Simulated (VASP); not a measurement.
# CoSi2 in VASP: single point with PBE

Aim: the single point of CoSi2 with PBE.

Program: VASP 6.6.1. These are calculated values, not measurements. Logs are shortened: lines on timing, memory, paths and dates and some standing lists are left out, and cuts for length are marked.

**1. The cell of the first run**

The typed cell holds 3 atoms: a = 3.790 Å, b = 3.790 Å, c = 3.790 Å, α = 60.01°, β = 60.00°, γ = 60.00°.

**2. Single point, PBE**

The input, INCAR:

```
SYSTEM = CoSi2
ALGO = Normal
EDIFF = 1E-6
ENCUT = 600
GGA = PE
GGA_COMPAT = .FALSE.
ISIF = 2
ISMEAR = 0
LASPH = .TRUE.
LCHARG = .FALSE.
LREAL = .FALSE.
LWAVE = .FALSE.
NBANDS = 16
NELM = 120
PREC = Accurate
SIGMA = 0.15
```

The input, KPOINTS:

```
k-points
0
G
  12 12 12
  0 0 0
```

The input, POSCAR:

```
CoSi2
1.0
    0.0000258720      2.6799377248      2.6800259753
    2.6799442948     -0.0002433357      2.6802951830
    2.6798339697      2.6800966074     -0.0001330105
Co Si
1 2
Direct
    0.0000004353      0.0000059267     -0.0000051284
    0.2499458656      0.2500543174      0.2500382135
    0.7500536991      0.7499397559      0.7499669149
```

Potentials or basis: VASP PAW PBE potentials, release 64 (Co, Si).

Launch:

```bash
cat potpaw_PBE.64/Co/POTCAR potpaw_PBE.64/Si/POTCAR > POTCAR
mpirun -np 1 vasp_std > vasp.out
```

OUTCAR:

```text
SYSTEM = CoSi2
   EDIFF = 1E-6
   ENCUT = 600
   GGA = PE
   ISIF = 2
   ISMEAR = 0
   LASPH = .TRUE.
   LREAL = .FALSE.
   NELM = 120
   PREC = Accurate

 ion  position               nearest neighbor table
   1  0.000  0.000  1.000-   2 2.32   3 2.32   3 2.32   2 2.32   3 2.32   2 2.32   3 2.32   2 2.32

   2  0.250  0.250  0.250-   1 2.32   1 2.32   1 2.32   1 2.32   3 2.68   3 2.68   3 2.68   3 2.68
                             3 2.68   3 2.68
   3  0.750  0.750  0.750-   1 2.32   1 2.32   1 2.32   1 2.32   2 2.68   2 2.68   2 2.68   2 2.68
                             2 2.68   2 2.68

  LATTYP: Found a base centered monoclinic cell.
 ALAT       =    16.5198163629
 B/A-ratio  =     0.2294254728
 C/A-ratio  =     0.3244438241
 COS(beta)  =    -0.9733181144

  Lattice vectors:

 A1 = (  -8.0395604902,  -0.0000744295,   2.6800227886)
 A2 = (  -8.0395863622,  -2.6800121543,  -0.0000031867)
 A3 = (   5.3597523925,  -0.0000844531,   0.0001361972)

Analysis of symmetry for initial positions (statically):
=====================================================================
 Subroutine PRICEL returns:
 Original cell was already a primitive cell.

 Routine SETGRP: Setting up the symmetry group for a
 base centered monoclinic supercell.

 Subroutine GETGRP returns: Found  1 space group operations
 (whereof  1 operations were pure point group operations)
 out of a pool of  4 trial point group operations.

The static configuration has the point symmetry C_1 .

Analysis of symmetry for dynamics (positions and initial velocities):
=====================================================================
 Subroutine PRICEL returns:
 Original cell was already a primitive cell.

 Routine SETGRP: Setting up the symmetry group for a
 base centered monoclinic supercell.

 Subroutine GETGRP returns: Found  1 space group operations
 (whereof  1 operations were pure point group operations)
 out of a pool of  4 trial point group operations.

The dynamic configuration has the point symmetry C_1 .

 Subroutine INISYM returns: Found  1 space group operations
 (whereof  1 operations are pure point group operations),
 and found     1 'primitive' translations

----------------------------------------------------------------------------------------

                                     Primitive cell

  volume of cell :      38.5011

  direct lattice vectors                    reciprocal lattice vectors
     0.000025872  2.679937725  2.680025975    -0.186577584  0.186568560  0.186570097
     2.679944295 -0.000243336  2.680295183     0.186568104 -0.186540564  0.186532620
     2.679833970  2.680096607 -0.000133011     0.186583463  0.186546442 -0.186542100

  length of vectors
     3.790066680  3.790261699  3.790043265     0.323152322  0.323109049  0.323126784

  position of ions in fractional coordinates (direct lattice)
     0.000000435  0.000005927  0.999994872
     0.249945866  0.250054317  0.250038213
     0.750053699  0.749939756  0.749966915

  ion indices of the primitive-cell ions
   primitive index   ion index
                 1           1
                 2           2
                 3           3

----------------------------------------------------------------------------------------

 KPOINTS: k-points

Automatic generation of k-mesh.
 Grid dimensions read from file:
 generate k-points for:   12   12   12

 Generating k-lattice:

  Cartesian coordinates                     Fractional coordinates (reciprocal lattice)
    -0.015548132  0.015547380  0.015547508     0.083333333  0.000000000 -0.000000000
     0.015547342 -0.015545047  0.015544385     0.000000000  0.083333333  0.000000000
     0.015548622  0.015545537 -0.015545175     0.000000000 -0.000000000  0.083333333

  Length of vectors
     0.026929360  0.026925754  0.026927232

  Shift w.r.t. Gamma in fractional coordinates (k-lattice)
     0.000000000  0.000000000  0.000000000

 Subroutine IBZKPT returns following result:
 ===========================================

 Found    868 irreducible k-points:

 Following reciprocal coordinates:
            Coordinates               Weight
  0.000000  0.000000  0.000000      1.000000
  0.083333  0.000000  0.000000      2.000000
  0.166667  0.000000  0.000000      2.000000
  0.250000 -0.000000  0.000000      2.000000
  0.333333  0.000000  0.000000      2.000000
  0.416667  0.000000  0.000000      2.000000
[... 16 lines left out ...]
  0.250000  0.166667  0.000000      2.000000
  0.333333  0.166667  0.000000      2.000000
 [... further k-points ...]
   k-points           NKPTS =    868   k-points in BZ     NKDIM =    868   number of bands    NBANDS=     16
   number of dos      NEDOS =    301   number of ions     NIONS =      3
   total plane-waves  NPLWV =  27000
   dimension x,y,z NGX =    30 NGY =   30 NGZ =   30
   dimension x,y,z NGXF=    60 NGYF=   60 NGZF=   60
   ions per type =               1   2
   NGX,Y,Z   is equivalent  to a cutoff of  13.16, 13.16, 13.16 a.u.
   NGXF,Y,Z  is equivalent  to a cutoff of  26.32, 26.32, 26.32 a.u.
 SYSTEM =  CoSi2
   PREC   = accura    normal or accurate (medium, high low for compatibility)
   ISTART =      0    job   : 0-new  1-cont  2-samecut
   ICHARG =      2    charge: 1-file 2-atom 10-const
   ISPIN  =      1    spin polarized calculation?
   LNONCOLLINEAR =      F non collinear calculations
   LSORBIT =      F    spin-orbit coupling
   LASPH  =      T    aspherical Exc in radial PAW
   ENCUT  =  600.0 eV  44.10 Ry    6.64 a.u.   7.57  7.57  7.57*2*pi/ulx,y,z
   NELM   =    120;   NELMIN=  2; NELMDL= -5     # of ELM steps
   EDIFF  = 0.1E-05   stopping-criterion for ELM
   LREAL  =      F    real-space projection
   EDIFFG = 0.1E-04   stopping-criterion for IOM
   NSW    =      0    number of steps for IOM
   IBRION =     -1    ionic relax: 0-MD 1-quasi-New 2-CG
   NFREE  =      0    steps in history (QN), initial steepest desc. (CG)
   ISIF   =      2    stress and relaxation
   ISYM   =      2    0-nonsym 1-usesym 2-fastsym
   POTIM  = 0.5000    time-step for ionic-motion
   TEBEG  =    0.0;   TEEND  =   0.0 temperature during run
   PSTRESS=    0.0 pullay stress
   NELECT =      17.0000    total number of electrons
   NUPDOWN=      -1.0000    fix difference up-down
   EMIN   =  10.00;   EMAX   =-10.00  energy-range for DOS
   EFERMI =   0.00;   METHOD = LEGACY
   ISMEAR =     0;   SIGMA  =   0.15  broadening in eV -4-tet -1-fermi 0-gaus
   EFERMI_NEDOS =   21; number of points for ismear=-14 and -15
   IALGO  =     38    algorithm
   IMIX   =      4    mixing-type and parameters
     AMIX     =   0.40;   BMIX     =  1.00
     AMIX_MAG =   1.60;   BMIX_MAG =  1.00
  volume/ion in A,a.u.               =      12.83        86.61
  Fermi-wavevector in a.u.,A,eV,Ry     =   1.246618  2.355766 21.144209  1.554056
  Thomas-Fermi vector in A             =   2.380787
   LORBIT       =      0    0 simple, 1 ext, 2 COOP (PROOUT), +10 PAW based schemes
   GGA     = PE    functional components
   LHFCALC =     F    Hartree Fock is set to
   AEXX    =    0.0000 exact exchange contribution
   IVDW    =     0    specifies the selected vdW correction
   LEPSILON=     F    determine dielectric tensor
   LRPA    =     F    only Hartree local field effects (RPA)
 non-spin polarized calculation
 Gauss-broadening in eV      SIGMA  =   0.15
  energy-cutoff  :      600.00
  volume of cell :       38.50
 maximum number of plane-waves:      1304
   NGX = 15   NGY = 15   NGZ = 15

 number of electron      17.0000005 magnetization

 Free energy of the ion-electron system (eV)
  ---------------------------------------------------
  ext. energy  EPLUGINS =         0.00000000
  ---------------------------------------------------
  free energy    TOTEN  =       -19.30075918 eV

  energy without entropy =      -19.29008629  energy(sigma->0) =      -19.29542273

 E-fermi :  10.0407     XC(G=0): -11.7357

 val. band max:       10.0260842283   @ k =   0.1667  -0.0833   0.3333
 cond. band min:      10.0631780123   @ k =   0.4167   0.0833   0.0000
 fundamental gap:      0.0370937840
 Fermi energy:        10.0406745416

 k-point     1 :       0.0000    0.0000    0.0000
  band No.  band energies     occupation
      1      -3.0452      2.00000
      2       5.9934      2.00000
      3       5.9937      2.00000
      4       5.9947      2.00000
      5       8.1605      2.00000
      6       8.1611      2.00000
[... 8 lines left out ...]
     15      15.7192      0.00000
     16      15.7216      0.00000

 k-point     2 :       0.0833    0.0000    0.0000
  band No.  band energies     occupation
      1      -2.9399      2.00000
      2       5.7307      2.00000
      3       6.0311      2.00000
      4       6.0314      2.00000
      5       8.1289      2.00000
      6       8.1295      2.00000
[... 8 lines left out ...]
     15      15.3928      0.00000
     16      15.5256      0.00000

 k-point     3 :       0.1667    0.0000    0.0000
  band No.  band energies     occupation
      1      -2.6260      2.00000
      2       5.0312      2.00000
      3       6.1345      2.00000
      4       6.1348      2.00000
      5       8.0594      2.00000
      6       8.0601      2.00000
[... 8 lines left out ...]
     15      15.6253      0.00000
     16      16.3572      0.00000

 k-point     4 :       0.2500   -0.0000    0.0000
  band No.  band energies     occupation
      1      -2.1098      2.00000
      2       4.0470      2.00000
      3       6.2732      2.00000
      4       6.2735      2.00000
      5       8.0189      2.00000
      6       8.0196      2.00000
[... 8 lines left out ...]
     15      16.7224      0.00000
     16      17.5526      0.00000
[... 324 lines left out ...]
 k-point    22 :       0.1667    0.1667    0.0000
  band No.  band energies     occupation
      1      -2.4866      2.00000
      2       5.1755      2.00000
      3       6.0244      2.00000
      4       6.0251      2.00000
      5       7.6013      2.00000
      6       8.2970      2.00000
[... 8 lines left out ...]
     15      17.0559      0.00000
     16      17.0571      0.00000

 k-point    23 :       0.2500    0.1667    0.0000
  band No.  band energies     occupation
      1      -2.1077      2.00000
      2       4.6390      2.00000
      3       6.0769      2.00000
      4       6.1164      2.00000
      5       7.2895      2.00000
      6       8.3490      2.00000
[... 8 lines left out ...]
     15      18.1245      0.00000
     16      18.2436      0.00000

 k-point    24 :       0.3333    0.1667    0.0000
  band No.  band energies     occupation
      1      -1.5321      2.00000
      2       3.7766      2.00000
      3       6.1803      2.00000
      4       6.1951      2.00000
      5       7.0469      2.00000
      6       8.4113      2.00000
[... 8 lines left out ...]
     15      19.3543      0.00000
     16      19.6036      0.00000

 [... further k-points ...]

------------------------ aborting loop because EDIFF is reached ----------------------------------------

  FORCE on cell =-STRESS in cart. coord.  units (eV):
  Direction    XX          YY          ZZ          XY          YZ          ZX
  --------------------------------------------------------------------------------------
  -------------------------------------------------------------------------------------
  Total       -0.0656478     -0.0677639     -0.0684709      0.0009961      0.0010570     -0.0009797
  in kB       -2.7318505     -2.8199127     -2.8493299      0.0414519      0.0439865     -0.0407701
  external PRESSURE =      -2.8003644 kB  Pullay stress =       0.0000000 kB

 VOLUME and BASIS-vectors are now :
 -----------------------------------------------------------------------------
  energy-cutoff  :      600.00
  volume of cell :       38.50
      direct lattice vectors                 reciprocal lattice vectors
     0.000025872  2.679937725  2.680025975    -0.186577584  0.186568560  0.186570097
     2.679944295 -0.000243336  2.680295183     0.186568104 -0.186540564  0.186532620
     2.679833970  2.680096607 -0.000133011     0.186583463  0.186546442 -0.186542100

 POSITION                                       TOTAL-FORCE (eV/Angst)
 -----------------------------------------------------------------------------------
      2.67984      2.68008     -0.00012        -0.000038      0.000220     -0.000297
      1.34020      1.33991      1.34005        -0.001395     -0.000022      0.000330
      4.01960      4.01990      4.02012         0.001433     -0.000198     -0.000033
 -----------------------------------------------------------------------------------
    total drift:                               -0.000001      0.000001     -0.000000

  FREE ENERGIE OF THE ION-ELECTRON SYSTEM (eV)
  ---------------------------------------------------
  free  energy   TOTEN  =       -19.3007591800 eV

  energy  without entropy=      -19.2900862886  energy(sigma->0) =      -19.29542273
```

It took 9.7 min on 1 thread of Oxide Virtual Turin-like, shared host; peak memory 0.67 GiB.

Results:

* Free energy: -19.3008 eV
* Pressure: -0.3 GPa
* Band gap on the k mesh: zero (an odd number of electrons rules out a gap without spin polarisation)

Levels at points of the mesh, in eV from the Fermi level:
```
           k point  band 6  band 7  band 8  band 9  band 10  band 11  band 12  band 13
(0.00, 0.00, 0.00)   -1.88    0.75    3.42    3.42     3.42     3.47     3.47     3.47
(0.50, 0.00, 0.00)   -1.60   -1.60   -0.45   -0.45     2.71     3.42     3.42     4.35
(0.00, 0.50, 0.00)   -1.60   -1.60   -0.45   -0.45     2.71     3.42     3.42     4.35
(0.50, 0.50, 0.00)   -1.93   -1.93   -1.88   -1.31     1.58     2.95     8.57     9.58
(0.00, 0.00, 0.50)   -1.60   -1.60   -0.45   -0.45     2.71     3.42     3.42     4.35
(0.50, 0.00, 0.50)   -1.93   -1.93   -1.88   -1.31     1.58     2.95     8.57     9.58
(0.00, 0.50, 0.50)   -1.93   -1.93   -1.88   -1.31     1.58     2.95     8.57     9.58
(0.50, 0.50, 0.50)   -1.60   -1.60   -0.45   -0.45     2.71     3.42     3.42     4.35
```

Caveat: an odd number of electrons without spin polarisation forces a metal; a magnetic or distorted state may lie lower. Spin polarisation is off, so any magnetic state and its effect on volume and gap are missing.

The gap in the log of VASP goes by the Fermi energy; the results here count the filled bands.